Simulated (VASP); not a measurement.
Here is a VASP 6.6.1 calculation.

File POSCAR:

```
YSn11O24
1.0
    4.7380000000      4.7380000000      0.0000000000
   -4.7380000000      4.7380000000      0.0000000000
    0.0000000000      0.0000000000      9.5595000000
Y Sn O
1 11 24
Direct
    0.0000000000      0.0000000000      0.0000000000
    0.0000000000      0.0000000000      0.3348564741
    0.0000000000      0.0000000000      0.6651435259
    0.5000000000      0.5000000000      0.0000000000
    0.5000000000      0.5000000000      0.3339955807
    0.5000000000      0.5000000000      0.6660044193
    0.5000000000      0.0000000000      0.1659096982
    0.5000000000      0.0000000000      0.5000000000
    0.5000000000      0.0000000000      0.8340903018
    0.0000000000      0.5000000000      0.1699037290
    0.0000000000      0.5000000000      0.5000000000
    0.0000000000      0.5000000000      0.8300962710
    0.3145294464      0.0000000000      0.0000000000
    0.3065653027      0.0000000000      0.3338854442
    0.3065653027      0.0000000000      0.6661145558
    0.8061931839      0.5000000000      0.0000000000
    0.8027819931      0.5000000000      0.3367076309
    0.8027819931      0.5000000000      0.6632923691
    0.5000000000      0.3065828474      0.1675172477
    0.5000000000      0.3047471380      0.5000000000
    0.5000000000      0.3065828474      0.8324827523
    0.0000000000      0.7971949218      0.1791691673
    0.0000000000      0.8052565285      0.5000000000
    0.0000000000      0.7971949218      0.8208308327
    0.6854705536      0.0000000000      0.0000000000
    0.6934346973      0.0000000000      0.3338854442
    0.6934346973      0.0000000000      0.6661145558
    0.1938068161      0.5000000000      0.0000000000
    0.1972180069      0.5000000000      0.3367076309
    0.1972180069      0.5000000000      0.6632923691
    0.5000000000      0.6934171526      0.1675172477
    0.5000000000      0.6952528620      0.5000000000
    0.5000000000      0.6934171526      0.8324827523
    0.0000000000      0.2028050782      0.1791691673
    0.0000000000      0.1947434715      0.5000000000
    0.0000000000      0.2028050782      0.8208308327
```

Contents of INCAR.step1:

```
ALGO = Normal ; EDIFF = 1E-4
ENCUT = 520 ; GGA = PE
ISMEAR = -1 ; LASPH = True
LCHARG = False ; LREAL = Auto
LUSENCCL = False ; LWAVE = True
NBANDS = 178 ; NELECT = 310.0
NELM = 80 ; PREC = Accurate
SIGMA = 0.01
```

The input INCAR.step2:

```
ALGO = Normal ; EDIFF = 1E-8
ENCUT = 520 ; ISIF = 2
ISMEAR = -1 ; ISTART = 1
LASPH = True ; LCHARG = False
LEFG = True ; LMIXTAU = True
LREAL = Auto ; LUSENCCL = False
LWAVE = False ; METAGGA = R2SCAN
NBANDS = 178 ; NELECT = 310.0
NELM = 80 ; PREC = Accurate
SIGMA = 0.01
```

Contents of KPOINTS:

```
k-points
0
Gamma
  3 3 2
```

Potentials or basis: VASP PAW PBE potentials, release 64 (Y_sv, Sn_d, O).

Run with:

```console
$ cat potpaw_PBE.64/Y_sv/POTCAR potpaw_PBE.64/Sn_d/POTCAR potpaw_PBE.64/O/POTCAR > POTCAR
$ cp INCAR.step1 INCAR
$ mpirun -np 1 vasp_std > vasp.out
$ cp INCAR.step2 INCAR
$ mpirun -np 1 vasp_std > vasp.out
```

Problem. Estimate the largest force.

Solution. 0.252 eV/Å.

Electric field gradients, principal values (V/Å²):
| atom | least | middle | greatest (by size) |
| --- | --- | --- | --- |
| 1 Y | -25.393 | -85.979 | 111.372 |
| 2 Sn | 9.748 | 35.889 | -45.638 |
| 3 Sn | 9.748 | 35.889 | -45.638 |
| 4 Sn | -9.371 | -51.090 | 60.460 |
| 5 Sn | -22.634 | -40.800 | 63.434 |
| 6 Sn | -22.634 | -40.800 | 63.434 |
| 7 Sn | 30.632 | 52.891 | -83.523 |
| 8 Sn | 0.935 | 53.024 | -53.958 |
| 9 Sn | 30.632 | 52.891 | -83.523 |
| 10 Sn | -3.479 | -95.790 | 99.269 |
| 11 Sn | 6.161 | 39.918 | -46.079 |
| 12 Sn | -3.479 | -95.790 | 99.269 |
| 13 O | -30.060 | -58.302 | 88.362 |
| 14 O | 48.798 | 52.260 | -101.057 |
| 15 O | 48.798 | 52.260 | -101.057 |
| 16 O | 42.291 | 56.477 | -98.768 |
| 17 O | 38.875 | 65.091 | -103.966 |
| 18 O | 38.875 | 65.091 | -103.966 |
| 19 O | 47.318 | 52.679 | -99.997 |
| 20 O | 44.456 | 57.664 | -102.120 |
| 21 O | 47.318 | 52.679 | -99.997 |
| 22 O | -29.550 | -66.511 | 96.061 |
| 23 O | 35.728 | 60.353 | -96.081 |
| 24 O | -29.550 | -66.511 | 96.061 |
| 25 O | -30.060 | -58.302 | 88.362 |
| 26 O | 48.798 | 52.260 | -101.057 |
| 27 O | 48.798 | 52.260 | -101.057 |
| 28 O | 42.291 | 56.477 | -98.768 |
| 29 O | 38.875 | 65.091 | -103.966 |
| 30 O | 38.875 | 65.091 | -103.966 |
| 31 O | 47.318 | 52.679 | -99.997 |
| 32 O | 44.456 | 57.664 | -102.120 |
| 33 O | 47.318 | 52.679 | -99.997 |
| 34 O | -29.550 | -66.511 | 96.061 |
| 35 O | 35.728 | 60.353 | -96.081 |
| 36 O | -29.550 | -66.511 | 96.061 |

Caveat: the cell carries a net charge on a neutralising background, which shifts energy and pressure; without QUAD_EFG the Cq values of the log hold for a quadrupole moment of 1 mb, not for the nuclei; the PAW data sets were made with another functional, which shifts forces and pressure a little.

Run time: the VASP run behind this (36 atoms in its input) took 3.2 min of wall time on one NVIDIA H100 GPU, with one MPI rank of Intel Xeon 8481C. The host was shared with other jobs.
